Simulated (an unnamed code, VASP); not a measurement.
**FeSi: VASP beside the unnamed code**

The input INCAR:

```
  PREC = Accurate
  ENCUT = 520
  EDIFF = 1E-6
  ISMEAR = 0
  SIGMA = 0.01
  LREAL = False
  LASPH = True
  NELM = 100
  ALGO = Normal
  ISIF = 2
  LWAVE = False
  LCHARG = False
  GGA = PS
  IBRION = 2
  NSW = 50
  EDIFFG = -0.01
```

KPOINTS

```
regular mesh
0
Gamma
  8 8 8
```

The input POSCAR:

```
FeSi
1.0
    4.3133898029      0.0000000000      0.0000000000
    0.0000000000      4.3133898029      0.0000000000
    0.0000000000      0.0000000000      4.3133898029
Fe Si
4 4
Direct
    0.1380908410      0.1380908410      0.1380908410
    0.3619091590      0.8619091590      0.6380908410
    0.6380908410      0.3619091590      0.8619091590
    0.8619091590      0.6380908410      0.3619091590
    0.8415609106      0.8415609106      0.8415609106
    0.6584390894      0.1584390894      0.3415609106
    0.3415609106      0.6584390894      0.1584390894
    0.1584390894      0.3415609106      0.6584390894
```

Input for the unnamed code:

```yaml
crystal:
  lattice:
    - [4.3133897908, 0.0, 0.0]
    - [0.0, 4.3133897908, 0.0]
    - [0.0, 0.0, 4.3133897908]
  atoms:
    - { symbol: Fe, position: [0.1380908413, 0.1380908413, 0.1380908413] }
    - { symbol: Fe, position: [0.3619091587, 0.8619091587, 0.6380908413] }
    - { symbol: Fe, position: [0.6380908413, 0.3619091587, 0.8619091587] }
    - { symbol: Fe, position: [0.8619091587, 0.6380908413, 0.3619091587] }
    - { symbol: Si, position: [0.8415609112, 0.8415609112, 0.8415609112] }
    - { symbol: Si, position: [0.6584390888, 0.1584390888, 0.3415609112] }
    - { symbol: Si, position: [0.3415609112, 0.6584390888, 0.1584390888] }
    - { symbol: Si, position: [0.1584390888, 0.3415609112, 0.6584390888] }
basis:
  ecutwfc: 420
kpoints:
  mp_grid: { grid: [8, 8, 8] }
hamiltonian:
  xc: pbesol
scf:
  occupations: { method: gaussian, width: 0.01 }
output:
  forces: true
  stress: true
  eigenvalues: true
relax:
  adjacent_minimum: "off"
  f_tol: 0.01
  max_steps: 30
```

Alike in both runs: task relaxation of the atoms; functional PBEsol; k mesh 8 × 8 × 8; occupations gaussian, width 0.01 eV; no spin polarisation.

|  | VASP | unnamed code |
| --- | --- | --- |
| version | VASP 6.6.1 | unnamed code |
| potentials or method | VASP PAW PBE potentials, release 64 (Fe, Si) | scalar-relativistic, plane waves, PAW |
| plane-wave cutoff (eV) | 520 | 420 |
| valence electrons in the cell | 48 | 80 |

|  | VASP | unnamed code | unnamed code less VASP |
| --- | --- | --- | --- |
| gap on the k mesh at the Fermi level, each at its own relaxed structure (eV) | 0.14 | 0.14 | +0.009 |

VASP's potentials were made for PBE, not for PBEsol. VASP's potentials hold 48 valence electrons a cell and the unnamed code's 80, so a difference there can come from the potentials and not from the codes. The unnamed code's warnings: stress scf threshold loose.

Cost of the runs:

|  | VASP | unnamed code |
| --- | --- | --- |
| wall time | not given | 41 s |
| run on | 1 core | 2 threads |
| processor | virtual AMD Turin | Arm Neoverse V1 |
| launch command | `mpirun -np 1 vasp_std > vasp.out` | `dft run input.yaml --threads 2 --pin off --max-ram 5120MiB --backend cpu --events-out ev --progress --plain --runs-dir out` |

Each run was timed once on a shared host, so it is rough. The unnamed code's time covers its whole relaxation, of 4 steps. The unnamed code was a development build.
